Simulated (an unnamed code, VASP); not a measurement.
CsI: VASP beside the unnamed code

```
CELL_PARAMETERS angstrom
0.00000 4.00436 4.00436
4.00436 0.00000 4.00436
4.00436 4.00436 0.00000
ATOMIC_POSITIONS crystal
Cs 0.00000 0.00000 0.00000
I 0.50000 0.50000 0.50000
```

Alike in both runs: task single point; functional PBE; k mesh 6 × 6 × 6; occupations gaussian, width 0.02 eV; no spin polarisation.

|  | VASP | unnamed code |
| --- | --- | --- |
| version | VASP 6.6.1 | unnamed code |
| potentials or method | VASP PAW PBE potentials, release 64 (Cs_sv, I), cutoff 500 eV | scalar-relativistic, plane waves, PAW |
| valence electrons in the cell | 16 | 26 |

|  | VASP | unnamed code | unnamed code less VASP |
| --- | --- | --- | --- |
| gap on the k mesh at the Fermi level (eV) | 3.75 | 3.75 | +0.008 |
| least direct gap on the mesh (eV) | 3.75 | 3.75 | +0.008 |
| pressure (GPa) | -0.4 | -0.4 | -0.01 |

VASP's potentials hold 16 valence electrons a cell and the unnamed code's 26, so a difference there can come from the potentials and not from the codes.

Neither program's run includes spin-orbit coupling.

Run times:

- unnamed code: 3.4 s of wall time on 1 thread (processor not recorded), started by `dft run input.yaml --threads 1 --pin off --max-ram 2560MiB --backend cpu --events-out ev --progress --plain --runs-dir out`.

Each run was timed once on a host shared with other jobs, which can slow it. A run may also have computed things that aren't shown. The unnamed code was a development build.
